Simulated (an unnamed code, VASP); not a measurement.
## MoSe2 in VASP and in the unnamed code

INCAR

```
SYSTEM = MoSe2
PREC     = Accurate       ! precision mode
ENCUT    = 400            ! plane-wave cutoff, eV
EDIFF    = 1E-6           ! SCF threshold, eV
ISMEAR   = 0              ! smearing method
SIGMA    = 0.02           ! smearing width, eV
LREAL    = .False.        ! projectors in reciprocal space
LASPH    = .True.         ! aspherical terms in the spheres
NELM     = 120            ! most SCF steps
ALGO     = Normal         ! electronic algorithm
ISIF     = 2              ! what is computed and relaxed
LWAVE    = .False.        ! write WAVECAR
LCHARG   = .False.        ! write CHGCAR
LDIPOL   = .True.       
IDIPOL   = 3            
DIPOL    = 0.5 0.5 0.500
GGA      = PE             ! functional
IVDW     = 12             ! dispersion correction
NBANDS   = 20             ! bands
GGA_COMPAT= .False.      
NELMDL   = -8
```

KPOINTS

```
Automatic mesh
0
Gamma
  9 9 1
  0 0 0
```

Contents of POSCAR:

```
MoSe2
1.0
    3.2820000000      0.0000000000      0.0000000000
   -1.6410000000      2.8422953752      0.0000000000
    0.0000000000      0.0000000000     32.6832869434
Se Mo
2 1
Direct
    0.3333333333      0.6666666667      0.4514010548
    0.3333333333      0.6666666667      0.5485761035
    0.0000000000      0.0000000000      0.4999876968
```

Input for the unnamed code:

```yaml
crystal:
  lattice:
    - [3.282, 0.0, 0.0]
    - [-1.641, 2.8422953752, 0.0]
    - [0.0, 0.0, 32.6832869434]
  atoms:
    - { symbol: Se, position: [0.3333333333, 0.6666666667, 0.4514010548] }
    - { symbol: Mo, position: [0.0, 0.0, 0.4999876968] }
    - { symbol: Se, position: [0.3333333333, 0.6666666667, 0.5485761035] }
  periodic: [true, true, false]
basis:
  ecutwfc: 420
kpoints:
  mp_grid: { grid: [9, 9, 1] }
hamiltonian:
  xc: pbe
  pseudopotentials: { kind: paw, paw: { folder: soft_1 } }
  dispersion: d3bj
scf:
  occupations: { method: gaussian, width: 0.02 }
output:
  forces: true
  stress: true
  eigenvalues: true
```

Alike in both runs: task single point; functional PBE; dispersion D3(BJ); k mesh 9 × 9 × 1; occupations gaussian, width 0.02 eV; no spin polarisation.

|  | VASP | unnamed code |
| --- | --- | --- |
| version | VASP 6.6.1 | unnamed code |
| potentials or method | VASP PAW PBE potentials, release 64 (Se, Mo_sv), cutoff 400 eV | scalar-relativistic, plane waves, PAW |
| valence electrons in the cell | 26 | 46 |

The unnamed code gave:

```
gap on the k mesh at the Fermi level (eV) : 1.43
least direct gap on the mesh (eV)         : 1.43
rms of the force components (eV/Å)        : 0.759
```

Question: Estimate VASP's values.

Answer: gap on the k mesh at the Fermi level (eV): 1.43; least direct gap on the mesh (eV): 1.43; rms of the force components (eV/Å): 0.783.

VASP's potentials hold 26 valence electrons a cell and the unnamed code's 46, so a difference there can come from the potentials and not from the codes. The unnamed code's warnings: structure snapped to symmetry.

Time and hardware:

|  | VASP | unnamed code |
| --- | --- | --- |
| wall time | not given | 10 s |
| run on | 1 core | 2 threads |
| processor | AMD EPYC 9R45 (Zen 5) | Arm Neoverse N1 |
| launch command | `mpirun -np 1 vasp_std > vasp.out` | `dft run input.yaml --threads 2 --pin off --max-ram 6144MiB --backend cpu --events-out ev --progress --plain --runs-dir out` |

Each run was timed once on a shared host, so it is rough. A time includes anything else that the run computed. The unnamed code was a development build.
